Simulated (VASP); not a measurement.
**AlIn3Sb2N2: single point with PBE**

Crystal: AlIn3Sb2N2.

```
Al In Sb N
1.0
     7.04258    0.00000    0.00000
     0.00000    7.38744    0.00000
     0.00000    0.00000    6.89014
Al In Sb N
2 6 4 4
Direct
  0.00000 0.75111 0.94810
  0.50000 0.24889 0.44810
  0.74584 0.61849 0.55921
  0.25416 0.61849 0.55921
  0.50000 0.78479 0.96661
  0.00000 0.21521 0.46661
  0.24584 0.38151 0.05921
  0.75416 0.38151 0.05921
  0.00000 0.84687 0.33624
  0.50000 0.88242 0.36360
  0.50000 0.15313 0.83624
  0.00000 0.11758 0.86360
  0.23303 0.63886 0.88351
  0.76697 0.63886 0.88351
  0.73303 0.36114 0.38351
  0.26697 0.36114 0.38351
```

* Program: VASP 6.6.1
* Task: single point
* Functional: PBE
* Potentials or basis: VASP PAW PBE potentials, release 64 (Al, In_d, Sb, N)
* Cutoff: 520 eV
* k mesh: 2 × 2 × 2
* Occupations: gaussian, width 0.15 eV
* Spin: no spin polarisation

```json
{
 "Pressure": "0.3 GPa",
 "Largest force": "0.033 eV/Å",
 "Band gap on the k mesh": "zero (bands 62 and 63 overlap by 0.62 eV)"
}
```

Forces in eV/Å, atoms in the order of the input:
```
Al   0.000 -0.027 -0.019
Al   0.000  0.027 -0.019
In   0.006  0.011  0.004
In  -0.006  0.011  0.004
In   0.000 -0.005 -0.022
In   0.000  0.005 -0.022
In   0.006 -0.011  0.004
In  -0.006 -0.011  0.004
Sb   0.000  0.002  0.019
Sb   0.000 -0.003  0.006
Sb   0.000 -0.002  0.019
Sb   0.000  0.003  0.006
N   -0.028  0.003  0.005
N    0.028  0.003  0.005
N   -0.028 -0.003  0.005
N    0.028 -0.003  0.005
```

Stress tensor (GPa, compression positive):
```
-0.08  0.00  0.00
 0.00  0.47  0.00
 0.00  0.00  0.49
```

Levels at points of the mesh, in eV from the Fermi level:
| k point | band 59 | band 60 | band 61 | band 62 | band 63 | band 64 | band 65 | band 66 |
| --- | --- | --- | --- | --- | --- | --- | --- | --- |
| (0.00, 0.00, 0.00) | -1.81 | -1.51 | -1.47 | 0.03 | 0.69 | 0.94 | 1.28 | 1.31 |
| (0.50, 0.00, 0.00) | -1.54 | -1.54 | -1.25 | -1.25 | -0.32 | -0.32 | 0.96 | 0.96 |
| (0.00, 0.50, 0.00) | -1.95 | -1.55 | -0.07 | 0.30 | 0.47 | 0.61 | 1.04 | 1.13 |
| (0.50, 0.50, 0.00) | -1.57 | -1.57 | -1.18 | -1.18 | 0.74 | 0.74 | 1.13 | 1.13 |
| (0.00, 0.00, 0.50) | -1.66 | -1.66 | -0.35 | -0.35 | 0.45 | 0.45 | 1.39 | 1.39 |
| (0.50, 0.00, 0.50) | -1.61 | -1.61 | -1.52 | -1.52 | 0.34 | 0.34 | 0.87 | 0.87 |
| (0.00, 0.50, 0.50) | -1.46 | -1.46 | -0.16 | -0.16 | 0.30 | 0.30 | 0.74 | 0.74 |
| (0.50, 0.50, 0.50) | -1.65 | -1.65 | -1.63 | -1.63 | 0.79 | 0.79 | 0.96 | 0.96 |

Run time: 7.4 min on 1 thread of Intel Xeon 8259CL (shared host), peak memory 0.48 GiB.

Caveat: the k points lie up to 0.46 Å⁻¹ apart, too coarse for converged energies and pressures of a metal; semilocal functionals underestimate gaps, and a narrow one can read as zero; spin-orbit coupling is left out, which moves the levels of the heavy elements.
